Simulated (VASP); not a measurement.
# GaN in VASP: notebook

The runs below take GaN through single point, with PBE+D3(BJ).

Program: VASP 6.6.1. These are calculated values, not measurements. Logs are shortened: lines on timing, memory, paths and dates and some standing lists are left out, and cuts for length are marked.

## (1) The cell of the first run

The cell holds a slab with vacuum, 4 atoms: a = 3.207 Å, b = 3.207 Å, c = 17.500 Å, α = 90.00°, β = 90.00°, γ = 120.00°.

## (2) Single point, PBE+D3(BJ) (layers slid over each other, then relaxed in part)

File INCAR:

```
SYSTEM = GaN
  PREC = Accurate
  ENCUT = 520
  EDIFF = 1E-6
  ISMEAR = 0
  SIGMA = 0.05
  LREAL = .False.
  LASPH = .True.
  NELM = 120
  ALGO = Normal
  ISIF = 2
  LWAVE = .False.
  LCHARG = .True.
  LDIPOL = .True.
  IDIPOL = 3
  DIPOL = 0.5 0.5 0.355
  GGA = PE
  IVDW = 12
  LELF = .True.
  LVHAR = .True.
  LVACPOTAV = .True.
  NBANDS = 26
  GGA_COMPAT = .False.
  NELMDL = -8
```

File KPOINTS:

```
Automatic mesh
0
Gamma
  9 9 1
  0 0 0
```

File POSCAR:

```
GaN
1.0
    3.2065728721      0.0000000000      0.0000000000
   -1.6032864360      2.7769735663      0.0000000000
    0.0000000000      0.0000000000     17.5000000000
Ga N
2 2
Direct
    0.3333333333      0.6666666667      0.2571428571
    0.3333333333      1.0000000000      0.4534828068
    0.6666666667      0.3333333333      0.2560716762
    0.6666666667      0.6666666667      0.4545507110
```

Potentials or basis: VASP PAW PBE potentials, release 64 (Ga_d, N).

Command:

```console
$ cat potpaw_PBE.64/Ga_d/POTCAR potpaw_PBE.64/N/POTCAR > POTCAR
$ mpirun -np 1 vasp_std > vasp.out
```

OUTCAR:

```text
SYSTEM = GaN
   PREC = Accurate
   ENCUT = 520
   EDIFF = 1E-6
   ISMEAR = 0
   LREAL = .False.
   LASPH = .True.
   NELM = 120
   ISIF = 2
   GGA = PE
   IVDW = 12
   NELMDL = -8
 IVDW          = 12

 ion  position               nearest neighbor table
   1  0.333  0.667  0.257-   3 1.85   3 1.85   3 1.85
   2  0.333  0.000  0.453-   4 1.85   4 1.85   4 1.85
   3  0.667  0.333  0.256-   1 1.85   1 1.85   1 1.85
   4  0.667  0.667  0.455-   2 1.85   2 1.85   2 1.85

  LATTYP: Found a hexagonal cell.
 ALAT       =     3.2065728721
 C/A-ratio  =     5.4575400897

  Lattice vectors:

 A1 = (   3.2065728721,   0.0000000000,   0.0000000000)
 A2 = (  -1.6032864360,   2.7769735663,   0.0000000000)
 A3 = (   0.0000000000,   0.0000000000,  17.5000000000)

Analysis of symmetry for initial positions (statically):
=====================================================================
 Subroutine PRICEL returns:
 Original cell was already a primitive cell.

 Routine SETGRP: Setting up the symmetry group for a
 hexagonal supercell.

 Subroutine GETGRP returns: Found  2 space group operations
 (whereof  1 operations were pure point group operations)
 out of a pool of 24 trial point group operations.

The static configuration has the point symmetry C_1 .
 The point group associated with its full space group is C_2 .

Analysis of symmetry for dynamics (positions and initial velocities):
=====================================================================
 Subroutine PRICEL returns:
 Original cell was already a primitive cell.

 Routine SETGRP: Setting up the symmetry group for a
 hexagonal supercell.

 Subroutine GETGRP returns: Found  2 space group operations
 (whereof  1 operations were pure point group operations)
 out of a pool of 24 trial point group operations.

The dynamic configuration has the point symmetry C_1 .
 The point group associated with its full space group is C_2 .

 Subroutine INISYM returns: Found  2 space group operations
 (whereof  1 operations are pure point group operations),
 and found     1 'primitive' translations

----------------------------------------------------------------------------------------

                                     Primitive cell

  volume of cell :     155.8299

  direct lattice vectors                    reciprocal lattice vectors
     3.206572872  0.000000000  0.000000000     0.311859434  0.180052128  0.000000000
    -1.603286436  2.776973566  0.000000000     0.000000000  0.360104256  0.000000000
     0.000000000  0.000000000 17.500000000     0.000000000  0.000000000  0.057142857
[... 93 lines left out ...]
   ISIF   =      2    stress and relaxation
   ISYM   =      2    0-nonsym 1-usesym 2-fastsym
   POTIM  = 0.5000    time-step for ionic-motion
   TEBEG  =    0.0;   TEEND  =   0.0 temperature during run
   PSTRESS=    0.0 pullay stress
   NELECT =      36.0000    total number of electrons
   NUPDOWN=      -1.0000    fix difference up-down
   EMIN   =  10.00;   EMAX   =-10.00  energy-range for DOS
   EFERMI =   0.00;   METHOD = LEGACY
   ISMEAR =     0;   SIGMA  =   0.05  broadening in eV -4-tet -1-fermi 0-gaus
   EFERMI_NEDOS =   21; number of points for ismear=-14 and -15
   IALGO  =     38    algorithm
   IMIX   =      4    mixing-type and parameters
     AMIX     =   0.40;   BMIX     =  1.00
     AMIX_MAG =   1.60;   BMIX_MAG =  1.00
  volume/ion in A,a.u.               =      38.96       262.90
  Fermi-wavevector in a.u.,A,eV,Ry     =   1.004520  1.898268 13.729107  1.009061
  Thomas-Fermi vector in A             =   2.137141
   LORBIT       =      0    0 simple, 1 ext, 2 COOP (PROOUT), +10 PAW based schemes
   GGA     = PE    functional components
   LHFCALC =     F    Hartree Fock is set to
   AEXX    =    0.0000 exact exchange contribution
   IVDW    =    12    specifies the selected vdW correction
   LEPSILON=     F    determine dielectric tensor
   LRPA    =     F    only Hartree local field effects (RPA)
 non-spin polarized calculation
 Gauss-broadening in eV      SIGMA  =   0.05
  energy-cutoff  :      520.00
  volume of cell :      155.83
 maximum number of plane-waves:      4254
   NGX = 11   NGY = 11   NGZ = 65

 dipolmoment           0.000000      0.000000     -0.000068 electrons x Angstroem

 number of electron      35.9999994 magnetization

 dipolmoment           0.000000      0.000000      0.000271 electrons x Angstroem

 Free energy of the ion-electron system (eV)
  ---------------------------------------------------
  ext. energy  EPLUGINS =         0.00000000
  ---------------------------------------------------
  free energy    TOTEN  =       -22.89731685 eV

  energy without entropy =      -22.89731685  energy(sigma->0) =      -22.89731685

 E-fermi :  -1.9107     XC(G=0):  -4.4445

 val. band max:       -2.1994748210   @ k =   0.3333   0.3333   0.0000
 cond. band min:      -0.4853360803   @ k =   0.0000   0.0000   0.0000
 fundamental gap:      1.7141387406
 Fermi energy:        -1.9107035321

 k-point     1 :       0.0000    0.0000    0.0000
  band No.  band energies     occupation
      1     -17.6592      2.00000
      2     -17.5961      2.00000
      3     -15.7010      2.00000
      4     -15.7004      2.00000
      5     -15.6980      2.00000
      6     -15.6974      2.00000
[... 685 lines left out ...]
     25       6.9986      0.00000
     26       7.6257      0.00000

 [... further k-points ...]

------------------------ aborting loop because EDIFF is reached ----------------------------------------

 Edisp (eV)   -0.53075

 E8    (eV) :    -0.2228

  FORCE on cell =-STRESS in cart. coord.  units (eV):
  Direction    XX          YY          ZZ          XY          YZ          ZX
  --------------------------------------------------------------------------------------
  -------------------------------------------------------------------------------------
  Total      -0.24881    -0.07181    -0.03323    -0.15329     0.34174    -0.19731
  in kB      -2.55812    -0.73828    -0.34165    -1.57603     3.51365    -2.02865
  external pressure =       -1.21 kB  Pullay stress =        0.00 kB

 VOLUME and BASIS-vectors are now :
 -----------------------------------------------------------------------------
  energy-cutoff  :      520.00
  volume of cell :      155.83
      direct lattice vectors                 reciprocal lattice vectors
     3.206572872  0.000000000  0.000000000     0.311859434  0.180052128  0.000000000
    -1.603286436  2.776973566  0.000000000     0.000000000  0.360104256  0.000000000
     0.000000000  0.000000000 17.500000000     0.000000000  0.000000000  0.057142857

 POSITION                                       TOTAL-FORCE (eV/Angst)
 -----------------------------------------------------------------------------------
     -0.00000      1.85132      4.50000         0.043593     -0.001358     -0.000674
      1.06886      0.00000      7.93595         0.020620      0.038432      0.000674
      1.60329      0.92566      4.48125         0.013343     -0.097258      0.000355
      1.06886      1.85132      7.95464        -0.077556      0.060185     -0.000355
 -----------------------------------------------------------------------------------
    total drift:                                0.000019     -0.000009      0.087311

  FREE ENERGIE OF THE ION-ELECTRON SYSTEM (eV)
  ---------------------------------------------------
  free  energy   TOTEN  =       -23.4280715584 eV

  energy  without entropy=      -23.4280715584  energy(sigma->0) =      -23.42807156

 vacuum level on the upper side and lower side of the slab         3.031         3.026
```

stdout:

```text
POSCAR found type information on POSCAR GaN
 POSCAR found :  2 types and       4 ions
 scaLAPACK will be used
 LDA part: xc-table for (Slater+PW92), standard interpolation
 POSCAR, INCAR and KPOINTS ok, starting setup
 FFT: planning ... GRIDC
 FFT: planning ... GRID_SOFT
 FFT: planning ... GRID
 WAVECAR not read
 entering main loop
 -----------------------------------------------------------------------------
|                                                                             |
|           W    W    AA    RRRRR   N    N  II  N    N   GGGG   !!!           |
|           W    W   A  A   R    R  NN   N  II  NN   N  G    G  !!!           |
|           W    W  A    A  R    R  N N  N  II  N N  N  G       !!!           |
|           W WW W  AAAAAA  RRRRR   N  N N  II  N  N N  G  GGG   !            |
|           WW  WW  A    A  R   R   N   NN  II  N   NN  G    G                |
|           W    W  A    A  R    R  N    N  II  N    N   GGGG   !!!           |
|                                                                             |
|     Did not find any points to average over, which means that no vacuum     |
|     field-free region was found. Please increase the size of  your cell     |
|     in the dimension of the dipole correction to obtain accurate            |
|     workfunction values.                                                    |
|                                                                             |
 -----------------------------------------------------------------------------
```

Run time: 5.4 min. Hardware: 1 thread of Intel Xeon 8259CL, shared host; peak memory 0.31 GiB.

What came out:

```yaml
Free_energy: -23.4281 eV
Largest_force: 0.098 eV/Å
Band_gap_on_the_k_mesh: 1.71 eV (least direct gap 2.14 eV)
Dispersion_energy_per_atom: -0.133 eV
```

Forces in eV/Å, atoms in the order of the input:
```
Ga   0.044 -0.001 -0.001
Ga   0.021  0.038  0.001
N    0.013 -0.097  0.000
N   -0.078  0.060  0.000
```

Levels at points of the mesh, in eV from the valence-band top:
```csv
k point,band 15,band 16,band 17,band 18,band 19,band 20,band 21,band 22
"(0.00, 0.00, 0.00)",-0.46,-0.45,-0.43,-0.42,1.71,2.88,4.77,5.10
```

Caveat: the cell differs from its parent crystal (layers slid over each other, then relaxed in part).

## (3) Single point, PBE+D3(BJ) (layers slid over each other, then relaxed in part)

File INCAR:

```
  ALGO = Normal
  DIPOL = 0.5 0.5 0.366
  EDIFF = 1E-6
  ENCUT = 520
  GGA = PE
  GGA_COMPAT = F
  IDIPOL = 3
  ISIF = 2
  ISMEAR = 0
  IVDW = 12
  LASPH = T
  LCHARG = F
  LDIPOL = T
  LREAL = F
  LWAVE = F
  NBANDS = 26
  NELM = 120
  NELMDL = -8
  PREC = Accurate
  SIGMA = 0.05
```

File KPOINTS:

```
k-points
0
Gamma
  9 9 1
```

File POSCAR:

```
GaN
1.0
    3.2065728721      0.0000000000      0.0000000000
   -1.6032864360      2.7769735663      0.0000000000
    0.0000000000      0.0000000000     17.5000000000
Ga N
2 2
Direct
    0.3333333333      0.6666666667      0.2571428571
    0.3333333333      0.8333333333      0.4745098449
    0.6666666667      0.3333333333      0.2565093246
    0.6666666667      0.5000000000      0.4751752417
```

Potentials or basis: VASP PAW PBE potentials, release 64 (Ga_d, N).

Command:

```console
$ cat potpaw_PBE.64/Ga_d/POTCAR potpaw_PBE.64/N/POTCAR > POTCAR
$ mpirun -np 1 vasp_std > vasp.out
```

It took 7.6 min on 1 thread of Intel Xeon 8259CL, shared host; peak memory 0.34 GiB.

Results (log left out):

```yaml
Free_energy: -23.3838 eV
Largest_force: 0.040 eV/Å
Band_gap_on_the_k_mesh: 1.68 eV (least direct gap 2.12 eV)
Dispersion_energy_per_atom: -0.124 eV
```

Forces on the atoms (eV/Å):
```
Ga   0.010 -0.006  0.002
Ga   0.000  0.012  0.001
N    0.015 -0.037 -0.002
N   -0.025  0.031  0.000
```

Levels at points of the mesh, in eV from the valence-band top:
| k point | band 16 | band 17 | band 18 | band 19 | band 20 | band 21 |
| --- | --- | --- | --- | --- | --- | --- |
| (0.00, 0.00, 0.00) | -0.46 | -0.45 | -0.45 | 1.68 | 2.67 | 4.70 |

Caveat: the cell differs from its parent crystal (layers slid over each other, then relaxed in part).

## (4) Single point, PBE+D3(BJ)

File INCAR:

```
PREC     = Accurate       # precision mode
ENCUT    = 520            # plane-wave cutoff, eV
EDIFF    = 1E-6           # SCF threshold, eV
ISMEAR   = 0              # smearing method
SIGMA    = 0.05           # smearing width, eV
LREAL    = False          # projectors in reciprocal space
LASPH    = True           # aspherical terms in the spheres
NELM     = 120            # most SCF steps
ALGO     = Normal         # electronic algorithm
ISIF     = 2              # what is computed and relaxed
LWAVE    = False          # write WAVECAR
LCHARG   = False          # write CHGCAR
LDIPOL   = True         
IDIPOL   = 3            
DIPOL    = 0.5 0.5 0.355
GGA      = PE             # functional
IVDW     = 12             # dispersion correction
NBANDS   = 26             # bands
GGA_COMPAT= False        
NELMDL   = -8
```

File KPOINTS:

```
regular mesh
0
Gamma
  9 9 1
```

File POSCAR:

```
GaN
1.0
    3.2065728721      0.0000000000      0.0000000000
   -1.6032864360      2.7769735663      0.0000000000
    0.0000000000      0.0000000000     17.5000000000
Ga N
2 2
Direct
    0.3333333333      0.6666666667      0.2571428571
    0.3333333333      1.0000000000      0.4533462474
    0.6666666667      0.3333333333      0.2560634191
    0.6666666667      0.6666666667      0.4544162728
```

Potentials or basis: VASP PAW PBE potentials, release 64 (Ga_d, N).

Command:

```console
$ cat potpaw_PBE.64/Ga_d/POTCAR potpaw_PBE.64/N/POTCAR > POTCAR
$ mpirun -np 1 vasp_std > vasp.out
```

OUTCAR:

```text
PREC = Accurate
   ENCUT = 520
   EDIFF = 1E-6
   ISMEAR = 0
   LREAL = False
   LASPH = True
   NELM = 120
   ISIF = 2
   GGA = PE
   IVDW = 12
   NELMDL = -8
 IVDW          = 12

 ion  position               nearest neighbor table
   1  0.333  0.667  0.257-   3 1.85   3 1.85   3 1.85
   2  0.333  0.000  0.453-   4 1.85   4 1.85   4 1.85
   3  0.667  0.333  0.256-   1 1.85   1 1.85   1 1.85
   4  0.667  0.667  0.454-   2 1.85   2 1.85   2 1.85

  LATTYP: Found a hexagonal cell.
 ALAT       =     3.2065728721
 C/A-ratio  =     5.4575400897

  Lattice vectors:

[... 903 lines left out ...]
  -------------------------------------------------------------------------------------
  Total      -0.24850    -0.07061    -0.03052    -0.15406     0.34323    -0.19818
  in kB      -2.55495    -0.72599    -0.31379    -1.58393     3.52897    -2.03758
  external pressure =       -1.20 kB  Pullay stress =        0.00 kB

 VOLUME and BASIS-vectors are now :
 -----------------------------------------------------------------------------
  energy-cutoff  :      520.00
  volume of cell :      155.83
      direct lattice vectors                 reciprocal lattice vectors
     3.206572872  0.000000000  0.000000000     0.311859434  0.180052128  0.000000000
    -1.603286436  2.776973566  0.000000000     0.000000000  0.360104256  0.000000000
     0.000000000  0.000000000 17.500000000     0.000000000  0.000000000  0.057142857

 POSITION                                       TOTAL-FORCE (eV/Angst)
 -----------------------------------------------------------------------------------
     -0.00000      1.85132      4.50000         0.043801     -0.001349     -0.001355
      1.06886      0.00000      7.93356         0.020732      0.038607      0.001355
      1.60329      0.92566      4.48111         0.013439     -0.097794      0.000123
      1.06886      1.85132      7.95228        -0.077972      0.060536     -0.000123
 -----------------------------------------------------------------------------------
    total drift:                                0.000028     -0.000016      0.250880

  FREE ENERGIE OF THE ION-ELECTRON SYSTEM (eV)
  ---------------------------------------------------
  free  energy   TOTEN  =       -23.4280832410 eV

  energy  without entropy=      -23.4280832410  energy(sigma->0) =      -23.42808324

 vacuum level on the upper side and lower side of the slab         2.924         2.908
```

OSZICAR:

```text
N       E                     dE             d eps       ncg     rms          rms(c)
DAV:   1     0.310285594895E+03    0.31029E+03   -0.17532E+04  1320   0.162E+03
DAV:   2     0.268025233745E+02   -0.28348E+03   -0.26683E+03  1526   0.400E+02
DAV:   3    -0.252673780525E+02   -0.52070E+02   -0.51370E+02  1620   0.149E+02
[... 17 lines left out ...]
DAV:  21    -0.228970646443E+02   -0.62322E-04   -0.57282E-06  1338   0.219E-02    0.111E-03
DAV:  22    -0.228970993340E+02   -0.34690E-04   -0.43777E-06  1312   0.891E-03    0.359E-03
DAV:  23    -0.228971014843E+02   -0.21503E-05   -0.23725E-07  1122   0.431E-03    0.159E-03
DAV:  24    -0.228971038582E+02   -0.23739E-05   -0.27071E-07  1038   0.281E-03    0.849E-05
DAV:  25    -0.228971040145E+02   -0.15624E-06   -0.44450E-08  1226   0.220E-03
   1 F= -.23428083E+02 E0= -.23428083E+02  d E =-.201982E-17
```

It took 3.9 min on 1 thread of Intel Xeon 8259CL, shared host; peak memory 0.31 GiB.

Results:

```yaml
Free_energy: -23.4281 eV
Largest_force: 0.099 eV/Å
Band_gap_on_the_k_mesh: 1.71 eV (least direct gap 2.14 eV)
Dispersion_energy_per_atom: -0.133 eV
```

Forces in eV/Å, atoms in the order of the input:
```
Ga   0.044 -0.001 -0.001
Ga   0.021  0.039  0.001
N    0.013 -0.098  0.000
N   -0.078  0.061  0.000
```
